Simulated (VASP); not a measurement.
Write the native input for VASP 6.6.1 that does the following.

```
Task                   : relaxation of cell and atoms
Functional             : PBE
Potentials or basis    : VASP PAW PBE potentials, release 64 (As)
Cutoff                 : 600 eV
k mesh                 : 6 × 6 × 4
Occupations            : gaussian, width 0.1 eV
Spin                   : no spin polarisation
Dipole correction      : no
Further INCAR settings : ALGO = Normal; EDIFF = 1e-07; IBRION = 2; EDIFFG = -0.0325; NSW = 90; ISIF = 3
```

The structure of As lies in POSCAR:

```
As
1.0
    4.3613520577      0.0000000000      0.0000000000
   -2.1806760288      3.7770416768      0.0000000000
    0.0000000000      0.0000000000      7.7940382136
As
2
Direct
    0.3333333333      0.6666666667      0.2500000000
    0.6666666667      0.3333333333      0.7500000000
```

This isn't the form of As at room conditions, which is rhombohedral.

This cell differs from its parent crystal: atoms taken out.

These files were run (other wordings do the same):

INCAR

```
SYSTEM = As
ALGO = Normal
EDIFF = 1E-7
EDIFFG = -0.0325
ENCUT = 600
GGA = PE
IBRION = 2
ISIF = 3
ISMEAR = 0
LASPH = .TRUE.
LCHARG = .FALSE.
LREAL = .FALSE.
LWAVE = .FALSE.
NELM = 60
NSW = 90
PREC = Accurate
SIGMA = 0.1
```

KPOINTS

```
k-points
0
G
  6 6 4
  0 0 0
```

Potentials or basis: VASP PAW PBE potentials, release 64 (As).

The run is started by

```bash
$ cat potpaw_PBE.64/As/POTCAR > POTCAR
$ mpirun -np 1 vasp_std > vasp.out
```

Results of the run:

| Item | Value |
| --- | --- |
| Relaxed volume | 19.18 Å³/atom |
| Relaxed cell | a = 2.969 Å, b = 2.969 Å, c = 5.025 Å, α = 90.00°, β = 90.00°, γ = 120.00° |
| Space group after relaxing (to 0.1 Å) | P6_3/mmc (No. 194) |
| Pressure after relaxing | -0.1 GPa |
| Band gap on the k mesh | zero (bands 5 and 6 overlap by 8.87 eV) |

Caveat: the cell differs from its parent crystal (atoms taken out); the volume moved by over 15 % at a fixed basis, so the end points are rough.

Wall time 3.4 min on 1 thread of AMD EPYC 7R13 Processor (Zen 3), with other jobs on the host, peak memory 0.32 GiB.
